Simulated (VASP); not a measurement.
# Mn (P6_3/mmc) in VASP: notebook, part 2 of 2

VASP 6.6.1.

## (3) Single point, RPBE, collinear spin, ferrimagnetic start

This run uses another cell than the first one, of 11.10 Å³/atom.

INCAR reads:

```
SYSTEM = Mn
PREC = Accurate
ENCUT = 520
EDIFF = 1E-7
ISMEAR = -1
SIGMA = 0.05
LREAL = .FALSE.
LASPH = .TRUE.
NELM = 150
ALGO = Normal
ISIF = 2
LWAVE = .FALSE.
LCHARG = .TRUE.
ISPIN = 2
MAGMOM = 0.9 0.9 -0.799 -0.799
LORBIT = 11
LMAXMIX = 4
GGA = RP
LELF = .TRUE.
LVHAR = .TRUE.
NBANDS = 38
```

KPOINTS reads:

```
Automatic mesh
0
G
  19 19 5
  0 0 0
```

POSCAR reads:

```
Mn
1.0
    2.5082149842      0.0000000000      0.0000000000
   -1.2541074921      2.1721778945      0.0000000000
    0.0000000000      0.0000000000      8.1484232489
Mn
4
Direct
    1.0000000000      1.0000000000      0.0000000000
    1.0000000000      1.0000000000      0.5000000000
    0.3333333333      0.6666666667      0.2500000000
    0.6666666667      0.3333333333      0.7500000000
```

Potentials or basis: VASP PAW PBE potentials, release 64 (Mn_pv).

Command:

```sh
$ cat potpaw_PBE.64/Mn_pv/POTCAR > POTCAR
$ mpirun -np 1 vasp_std > vasp.out
```

OUTCAR:

```text
SYSTEM = Mn
   PREC = Accurate
   ENCUT = 520
   EDIFF = 1E-7
   ISMEAR = -1
   LREAL = .FALSE.
   LASPH = .TRUE.
   NELM = 150
   ISIF = 2
   ISPIN = 2
   LORBIT = 11
   GGA = RP

 ion  position               nearest neighbor table
   1  0.000  0.000  0.000-   3 2.50   4 2.50   4 2.50   3 2.50   4 2.50   3 2.50
   2  0.000  0.000  0.500-   3 2.50   4 2.50   4 2.50   3 2.50   4 2.50   3 2.50
   3  0.333  0.667  0.250-   1 2.50   2 2.50   1 2.50   2 2.50   1 2.50   2 2.50
   4  0.667  0.333  0.750-   1 2.50   2 2.50   1 2.50   2 2.50   1 2.50   2 2.50

  LATTYP: Found a hexagonal cell.
 ALAT       =     2.5082149842
 C/A-ratio  =     3.2486941112

  Lattice vectors:

 A1 = (   2.5082149842,   0.0000000000,   0.0000000000)
 A2 = (  -1.2541074921,   2.1721778945,   0.0000000000)
 A3 = (   0.0000000000,   0.0000000000,   8.1484232489)

Analysis of symmetry for initial positions (statically):
=====================================================================
 Subroutine PRICEL returns:
 Original cell was already a primitive cell.

 Routine SETGRP: Setting up the symmetry group for a
 hexagonal supercell.

 Subroutine GETGRP returns: Found 24 space group operations
 (whereof 12 operations were pure point group operations)
 out of a pool of 24 trial point group operations.

The static configuration has the point symmetry D_3d.
 The point group associated with its full space group is D_6h.

Analysis of symmetry for dynamics (positions and initial velocities):
=====================================================================
 Subroutine PRICEL returns:
 Original cell was already a primitive cell.

 Routine SETGRP: Setting up the symmetry group for a
 hexagonal supercell.

 Subroutine GETGRP returns: Found 24 space group operations
 (whereof 12 operations were pure point group operations)
 out of a pool of 24 trial point group operations.

The dynamic configuration has the point symmetry D_3d.
 The point group associated with its full space group is D_6h.

Analysis of structural, dynamic, and magnetic symmetry:
=====================================================================
 Subroutine PRICEL returns:
 Original cell was already a primitive cell.

 Routine SETGRP: Setting up the symmetry group for a
 hexagonal supercell.

 Subroutine GETGRP returns: Found 24 space group operations
 (whereof 12 operations were pure point group operations)
 out of a pool of 24 trial point group operations.

The overall configuration has the point symmetry D_3d.
 The point group associated with its full space group is D_6h.

 Subroutine INISYM returns: Found 24 space group operations
 (whereof 12 operations are pure point group operations),
 and found     1 'primitive' translations

----------------------------------------------------------------------------------------

                                     Primitive cell

  volume of cell :      44.3950

  direct lattice vectors                    reciprocal lattice vectors
     2.508214984  0.000000000  0.000000000     0.398689907  0.230183725  0.000000000
    -1.254107492  2.172177894  0.000000000     0.000000000  0.460367451  0.000000000
     0.000000000  0.000000000  8.148423249     0.000000000  0.000000000  0.122723129

  length of vectors
     2.508214984  2.508214984  8.148423249     0.460367451  0.460367451  0.122723129

[... 84 lines left out ...]
   EDIFF  = 0.1E-06   stopping-criterion for ELM
   LREAL  =      F    real-space projection
   EDIFFG = 0.1E-05   stopping-criterion for IOM
   NSW    =      0    number of steps for IOM
   IBRION =     -1    ionic relax: 0-MD 1-quasi-New 2-CG
   NFREE  =      0    steps in history (QN), initial steepest desc. (CG)
   ISIF   =      2    stress and relaxation
   ISYM   =      2    0-nonsym 1-usesym 2-fastsym
   POTIM  = 0.5000    time-step for ionic-motion
   TEBEG  =    0.0;   TEEND  =   0.0 temperature during run
   PSTRESS=    0.0 pullay stress
   NELECT =      52.0000    total number of electrons
   NUPDOWN=      -1.0000    fix difference up-down
   EMIN   =  10.00;   EMAX   =-10.00  energy-range for DOS
   EFERMI =   0.00;   METHOD = LEGACY
   ISMEAR =    -1;   SIGMA  =   0.05  broadening in eV -4-tet -1-fermi 0-gaus
   EFERMI_NEDOS =   21; number of points for ismear=-14 and -15
   IALGO  =     38    algorithm
   IMIX   =      4    mixing-type and parameters
     AMIX     =   0.40;   BMIX     =  1.00
     AMIX_MAG =   1.60;   BMIX_MAG =  1.00
  volume/ion in A,a.u.               =      11.10        74.90
  Fermi-wavevector in a.u.,A,eV,Ry     =   1.725698  3.261096 40.518590  2.978032
  Thomas-Fermi vector in A             =   2.801149
   LORBIT       =     11    0 simple, 1 ext, 2 COOP (PROOUT), +10 PAW based schemes
   GGA     = RP    functional components
   LHFCALC =     F    Hartree Fock is set to
   AEXX    =    0.0000 exact exchange contribution
   IVDW    =     0    specifies the selected vdW correction
   LEPSILON=     F    determine dielectric tensor
   LRPA    =     F    only Hartree local field effects (RPA)
 spin polarized calculation
  energy-cutoff  :      520.00
  volume of cell :       44.39
 maximum number of plane-waves:      1218
 NGX is ok and might be reduce to    20

 number of electron      52.0000008 magnetization       0.1463196

 Free energy of the ion-electron system (eV)
  ---------------------------------------------------
  ext. energy  EPLUGINS =         0.00000000
  ---------------------------------------------------
  free energy    TOTEN  =       -33.63081771 eV

  energy without entropy =      -33.59316642  energy(sigma->0) =      -33.61199207

 E-fermi :  10.1546     XC(G=0): -13.6902

 val. band max:       10.1521005377   @ k =   0.2105   0.0526   0.0000
 cond. band min:      10.1547256631   @ k =   0.1579   0.1579   0.2000
 fundamental gap:      0.0026251255
 Fermi energy:        10.1546323981

 spin component 1

 k-point     1 :       0.0000    0.0000    0.0000
  band No.  band energies     occupation
      1     -38.4798      1.00000
      2     -38.3866      1.00000
      3     -38.0255      1.00000
      4     -38.0255      1.00000
      5     -38.0233      1.00000
      6     -38.0233      1.00000
[... 973 lines left out ...]
     37      19.1725      0.00000
     38      21.0252      0.00000

 [... further k-points ...]

 spin component 2

 k-point     1 :       0.0000    0.0000    0.0000
  band No.  band energies     occupation
      1     -38.4902      1.00000
      2     -38.4034      1.00000
      3     -37.9849      1.00000
      4     -37.9849      1.00000
      5     -37.9829      1.00000
      6     -37.9829      1.00000
[... 973 lines left out ...]
     37      19.2237      0.00000
     38      20.9876      0.00000

 [... further k-points ...]

------------------------ aborting loop because EDIFF is reached ----------------------------------------

  FORCE on cell =-STRESS in cart. coord.  units (eV):
  Direction    XX          YY          ZZ          XY          YZ          ZX
  --------------------------------------------------------------------------------------
  -------------------------------------------------------------------------------------
  Total        0.2420742      0.2420742      0.2085239      0.0000000     -0.0000000      0.0000000
  in kB        8.7362559      8.7362559      7.5254536      0.0000000     -0.0000000      0.0000000
  external PRESSURE =       8.3326552 kB  Pullay stress =       0.0000000 kB

 VOLUME and BASIS-vectors are now :
 -----------------------------------------------------------------------------
  energy-cutoff  :      520.00
  volume of cell :       44.39
      direct lattice vectors                 reciprocal lattice vectors
     2.508214984  0.000000000  0.000000000     0.398689907  0.230183725  0.000000000
    -1.254107492  2.172177894  0.000000000     0.000000000  0.460367451  0.000000000
     0.000000000  0.000000000  8.148423249     0.000000000  0.000000000  0.122723129

 POSITION                                       TOTAL-FORCE (eV/Angst)
 -----------------------------------------------------------------------------------
      0.00000      0.00000      0.00000         0.000000     -0.000000     -0.000000
      0.00000      0.00000      4.07421         0.000000     -0.000000     -0.000000
     -0.00000      1.44812      2.03711         0.000000     -0.000000      0.000000
      1.25411      0.72406      6.11132        -0.000000      0.000000      0.000000
 -----------------------------------------------------------------------------------
    total drift:                                0.000000     -0.000000      0.000000

  FREE ENERGIE OF THE ION-ELECTRON SYSTEM (eV)
  ---------------------------------------------------
  free  energy   TOTEN  =       -33.6308177076 eV

  energy  without entropy=      -33.5931664244  energy(sigma->0) =      -33.61199207

 total charge

# of ion       s       p       d       tot
------------------------------------------
    1        0.414   6.377   5.128  11.919
    2        0.414   6.377   5.128  11.919
    3        0.414   6.378   5.120  11.912
    4        0.414   6.378   5.120  11.912
--------------------------------------------------
tot          1.656  25.510  20.496  47.662

 magnetization (x)

# of ion       s       p       d       tot
------------------------------------------
    1        0.007   0.012   0.972   0.991
    2        0.007   0.012   0.972   0.991
    3       -0.006  -0.015  -0.897  -0.919
    4       -0.006  -0.015  -0.897  -0.919
--------------------------------------------------
tot          0.002  -0.006   0.149   0.145
```

OSZICAR:

```text
N       E                     dE             d eps       ncg     rms          rms(c)
DAV:   1     0.632134787570E+03    0.63213E+03   -0.28644E+04 19040   0.189E+03
DAV:   2    -0.908780570579E+00   -0.63304E+03   -0.60456E+03 18312   0.535E+02
[... 15 lines left out ...]
DAV:  18    -0.336308135940E+02    0.37927E-05   -0.60392E-05 19254   0.666E-02    0.957E-03
DAV:  19    -0.336308188733E+02   -0.52794E-05   -0.24355E-05 19364   0.471E-02    0.325E-03
DAV:  20    -0.336308184853E+02    0.38798E-06   -0.92641E-07 17648   0.661E-03    0.234E-03
DAV:  21    -0.336308177915E+02    0.69384E-06   -0.12659E-07 10134   0.354E-03    0.844E-04
DAV:  22    -0.336308176249E+02    0.16665E-06   -0.13537E-07  9714   0.286E-03    0.211E-04
DAV:  23    -0.336308177076E+02   -0.82698E-07   -0.21051E-08  9456   0.994E-04
   1 F= -.33630818E+02 E0= -.33611992E+02  d E =-.376513E-01  mag=     0.1463
```

Wall time 11 min (1 thread of Intel Xeon (Emerald Rapids), shared host); peak memory 0.37 GiB.

What came out:

```
Free energy                                           : -33.6308 eV
Pressure                                              : 0.8 GPa
Net moment                                            : 0.15 μB per cell
Site moments                                          : Mn +0.99, -0.92 (each value once) μB
Valence electrons inside the program's atomic spheres : Mn 11.92, 11.91 (each value once)
```

Caveat: the PAW data sets were made with another functional, which shifts forces and pressure a little.
